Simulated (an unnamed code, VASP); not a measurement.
Two plane-wave programs on Hf6Al2O15

```
CELL_PARAMETERS angstrom
10.52952 0.00000 0.00000
0.00000 5.04584 0.01593
0.00000 0.01593 5.04584
ATOMIC_POSITIONS crystal
Al 0.96759 0.94925 0.05075
Al 0.96759 0.55075 0.44925
Hf 0.50237 0.99534 0.00466
Hf 0.50237 0.50466 0.49534
Hf 0.24650 0.98641 0.48641
Hf 0.75581 0.01328 0.51328
Hf 0.24650 0.51359 0.01359
Hf 0.75581 0.48672 0.98672
O 0.60037 0.25000 0.75000
O 0.15652 0.75000 0.75000
O 0.65927 0.75000 0.75000
O 0.08117 0.75000 0.25000
O 0.59827 0.75000 0.25000
O 0.15652 0.25000 0.25000
O 0.65927 0.25000 0.25000
O 0.40927 0.25000 0.25000
O 0.91123 0.25000 0.25000
O 0.35166 0.75000 0.25000
O 0.84411 0.75000 0.25000
O 0.40927 0.75000 0.75000
O 0.91123 0.75000 0.75000
O 0.32107 0.25000 0.75000
O 0.86124 0.25000 0.75000
```

Alike in both runs: functional PBE; k mesh 2 × 6 × 6; occupations gaussian, width 0.02 eV; no spin polarisation.

The unnamed code relaxed the structure, and its values are those at the end. VASP's run is a single point on that final structure, the one shown.

|  | VASP | unnamed code |
| --- | --- | --- |
| version | VASP 6.6.1 | unnamed code |
| potentials or method | VASP PAW PBE potentials, release 64 (Al, Hf_pv, O) | scalar-relativistic, plane waves, PAW |
| plane-wave cutoff (eV) | 520 | 420 |
| valence electrons in the cell | 156 | 252 |

VASP gave:

```
gap on the k mesh at the Fermi level (eV) : 3.18
least direct gap on the mesh (eV)         : 3.27
pressure (GPa)                            : -2.3
rms of the force components (eV/Å)        : 0.046
```

Problem. Estimate the unnamed code's values.

Solution. gap on the k mesh at the Fermi level (eV): 3.19; least direct gap on the mesh (eV): 3.28; pressure (GPa): 0.0; rms of the force components (eV/Å): 0.000.

VASP's potentials hold 156 valence electrons a cell and the unnamed code's 252, so a difference there can come from the potentials and not from the codes.

Spin-orbit coupling is off throughout.

Run times:

- unnamed code: 124 s of wall time on 10 threads of an Intel Xeon at 2.6 GHz (Ice Lake), started by `dft run input.yaml --threads 10 --pin off --max-ram 6144MiB --backend cpu --events-out ev --progress --plain --runs-dir out`.

Each time is that of a single run on a host shared with other jobs, which can slow it. The unnamed code's time covers its whole relaxation, of 9 steps. The unnamed code was a development build.
